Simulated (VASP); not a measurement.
# Ti2C (Fd-3m) in VASP: a series of runs, part 2 of 2

VASP 6.6.1.

## Step 3: Single point, LDA

This run uses another cell than the first one, of 12.68 Å³/atom.

The input, INCAR:

```
  ALGO = Normal
  EDIFF = 1E-6
  ENCUT = 600
  GGA_COMPAT = F
  ISIF = 2
  ISMEAR = 0
  LASPH = T
  LCHARG = F
  LREAL = F
  LWAVE = F
  NBANDS = 68
  NELM = 120
  PREC = Accurate
  SIGMA = 0.1
```

The input, KPOINTS:

```
k-points
0
Gamma
  8 8 8
```

The input, POSCAR:

```
Ti2C
1.0
    0.0000000000      4.2374962385      4.2374962385
    4.2374962385      0.0000000000      4.2374962385
    4.2374962385      4.2374962385      0.0000000000
Ti C
8 4
Direct
    0.8580651732      0.3806449423      0.3806449423
    0.3806449423      0.3806449423      0.3806449423
    0.3806449423      0.3806449423      0.8580651732
    0.8693550577      0.3919348268      0.8693550577
    0.8693550577      0.8693550577      0.8693550577
    0.3919348268      0.8693550577      0.8693550577
    0.8693550577      0.8693550577      0.3919348268
    0.3806449423      0.8580651732      0.3806449423
    0.6250000000      0.6250000000      0.6250000000
    0.1250000000      0.6250000000      0.6250000000
    0.6250000000      0.6250000000      0.1250000000
    0.6250000000      0.1250000000      0.6250000000
```

Potentials or basis: VASP PAW LDA potentials, release 64 (Ti_sv, C).

On the command line:

```sh
$ cat potpaw_LDA.64/Ti_sv/POTCAR potpaw_LDA.64/C/POTCAR > POTCAR
$ mpirun -np 1 vasp_std > vasp.out
```

OUTCAR:

```text
EDIFF = 1E-6
   ENCUT = 600
   ISIF = 2
   ISMEAR = 0
   LASPH = T
   LREAL = F
   NELM = 120
   PREC = Accurate

 ion  position               nearest neighbor table
   1  0.858  0.381  0.381-   9 2.07  11 2.07  12 2.07   2 2.86   3 2.86   8 2.86
   2  0.381  0.381  0.381-  10 2.07  11 2.07  12 2.07   1 2.86   3 2.86   8 2.86
   3  0.381  0.381  0.858-   9 2.07  10 2.07  12 2.07   1 2.86   2 2.86   8 2.86
   4  0.869  0.392  0.869-   9 2.07  10 2.07  11 2.07   5 2.86   6 2.86   7 2.86
   5  0.869  0.869  0.869-  10 2.07  11 2.07  12 2.07   4 2.86   6 2.86   7 2.86
   6  0.392  0.869  0.869-   9 2.07  11 2.07  12 2.07   4 2.86   5 2.86   7 2.86
   7  0.869  0.869  0.392-   9 2.07  10 2.07  12 2.07   4 2.86   5 2.86   6 2.86
   8  0.381  0.858  0.381-   9 2.07  10 2.07  11 2.07   1 2.86   2 2.86   3 2.86
   9  0.625  0.625  0.625-   1 2.07   3 2.07   4 2.07   6 2.07   7 2.07   8 2.07
  10  0.125  0.625  0.625-   2 2.07   5 2.07   4 2.07   3 2.07   7 2.07   8 2.07
  11  0.625  0.625  0.125-   2 2.07   5 2.07   4 2.07   1 2.07   6 2.07   8 2.07
  12  0.625  0.125  0.625-   2 2.07   5 2.07   3 2.07   1 2.07   6 2.07   7 2.07

  LATTYP: Found a face centered cubic cell.
 ALAT       =     8.4749924770

  Lattice vectors:

 A1 = (   0.0000000000,   4.2374962385,   4.2374962385)
 A2 = (   4.2374962385,   0.0000000000,   4.2374962385)
 A3 = (   4.2374962385,   4.2374962385,   0.0000000000)

Analysis of symmetry for initial positions (statically):
=====================================================================
 Subroutine PRICEL returns:
 Original cell was already a primitive cell.

 Routine SETGRP: Setting up the symmetry group for a
 face centered cubic supercell.

 Subroutine GETGRP returns: Found 48 space group operations
 (whereof 24 operations were pure point group operations)
 out of a pool of 48 trial point group operations.

The static configuration has the point symmetry T_d .
 The point group associated with its full space group is O_h .

Analysis of symmetry for dynamics (positions and initial velocities):
[... 157 lines left out ...]
   GGA     = CA    functional components
   LHFCALC =     F    Hartree Fock is set to
   AEXX    =    0.0000 exact exchange contribution
   IVDW    =     0    specifies the selected vdW correction
   LEPSILON=     F    determine dielectric tensor
   LRPA    =     F    only Hartree local field effects (RPA)
 non-spin polarized calculation
 Gauss-broadening in eV      SIGMA  =   0.10
  energy-cutoff  :      600.00
  volume of cell :      152.18
 maximum number of plane-waves:      5104
   NGX = 23   NGY = 23   NGZ = 23

 number of electron     111.9999983 magnetization

 Free energy of the ion-electron system (eV)
  ---------------------------------------------------
  ext. energy  EPLUGINS =         0.00000000
  ---------------------------------------------------
  free energy    TOTEN  =      -117.46387172 eV

  energy without entropy =     -117.44662290  energy(sigma->0) =     -117.45524731

 E-fermi :   8.4869     XC(G=0): -12.2762

 val. band max:        8.4387519735   @ k =   0.3750   0.2500   0.1250
 cond. band min:       8.4872377185   @ k =   0.5000   0.3750   0.0000
 fundamental gap:      0.0484857449
 Fermi energy:         8.4869470479

 k-point     1 :       0.0000    0.0000    0.0000
  band No.  band energies     occupation
      1     -47.4056      2.00000
      2     -47.3079      2.00000
      3     -47.2966      2.00000
      4     -47.2966      2.00000
      5     -47.2966      2.00000
      6     -47.2644      2.00000
[... 1693 lines left out ...]
     67      10.8768      0.00000
     68      11.0192      0.00000

 [... further k-points ...]
[... 5 lines left out ...]
  --------------------------------------------------------------------------------------
  -------------------------------------------------------------------------------------
  Total        0.3617065      0.3617065      0.3617065      0.0000000      0.0000000      0.0000000
  in kB        3.8081052      3.8081052      3.8081052      0.0000000      0.0000000      0.0000000
  external PRESSURE =       3.8081052 kB  Pullay stress =       0.0000000 kB

 VOLUME and BASIS-vectors are now :
 -----------------------------------------------------------------------------
  energy-cutoff  :      600.00
  volume of cell :      152.18
      direct lattice vectors                 reciprocal lattice vectors
     0.000000000  4.237496239  4.237496239    -0.117994205  0.117994205  0.117994205
     4.237496239  0.000000000  4.237496239     0.117994205 -0.117994205  0.117994205
     4.237496239  4.237496239  0.000000000     0.117994205  0.117994205 -0.117994205

 POSITION                                       TOTAL-FORCE (eV/Angst)
 -----------------------------------------------------------------------------------
      3.22596      5.24903      5.24903        -0.027222      0.027222      0.027222
      3.22596      3.22596      3.22596        -0.027222     -0.027222     -0.027222
      5.24903      5.24903      3.22596         0.027222      0.027222     -0.027222
      5.34471      7.36778      5.34471        -0.027222      0.027222     -0.027222
      7.36778      7.36778      7.36778         0.027222      0.027222      0.027222
      7.36778      5.34471      5.34471         0.027222     -0.027222     -0.027222
      5.34471      5.34471      7.36778        -0.027222     -0.027222      0.027222
      5.24903      3.22596      5.24903         0.027222     -0.027222      0.027222
      5.29687      5.29687      5.29687         0.000000      0.000000      0.000000
      5.29687      3.17812      3.17812         0.000000      0.000000      0.000000
      3.17812      3.17812      5.29687         0.000000      0.000000      0.000000
      3.17812      5.29687      3.17812         0.000000      0.000000      0.000000
 -----------------------------------------------------------------------------------
    total drift:                                0.000000      0.000000      0.000000

  FREE ENERGIE OF THE ION-ELECTRON SYSTEM (eV)
  ---------------------------------------------------
  free  energy   TOTEN  =      -117.4638717171 eV

  energy  without entropy=     -117.4466228962  energy(sigma->0) =     -117.45524731
```

Wall time 17 min (1 thread of Oxide Virtual Turin-like, shared host); peak memory 0.38 GiB.

Results:

```yaml
Free_energy: -117.4639 eV
Pressure: 0.4 GPa
Largest_force: 0.047 eV/Å
Band_gap_on_the_k_mesh: zero (bands 56 and 57 overlap by 0.51 eV)
```

Forces on the atoms (eV/Å):
```
Ti  -0.027  0.027  0.027
Ti  -0.027 -0.027 -0.027
Ti   0.027  0.027 -0.027
Ti  -0.027  0.027 -0.027
Ti   0.027  0.027  0.027
Ti   0.027 -0.027 -0.027
Ti  -0.027 -0.027  0.027
Ti   0.027 -0.027  0.027
C    0.000  0.000  0.000
C    0.000  0.000  0.000
C    0.000  0.000  0.000
C    0.000  0.000  0.000
```

The gap in the log of VASP goes by the Fermi energy; the results here count the filled bands.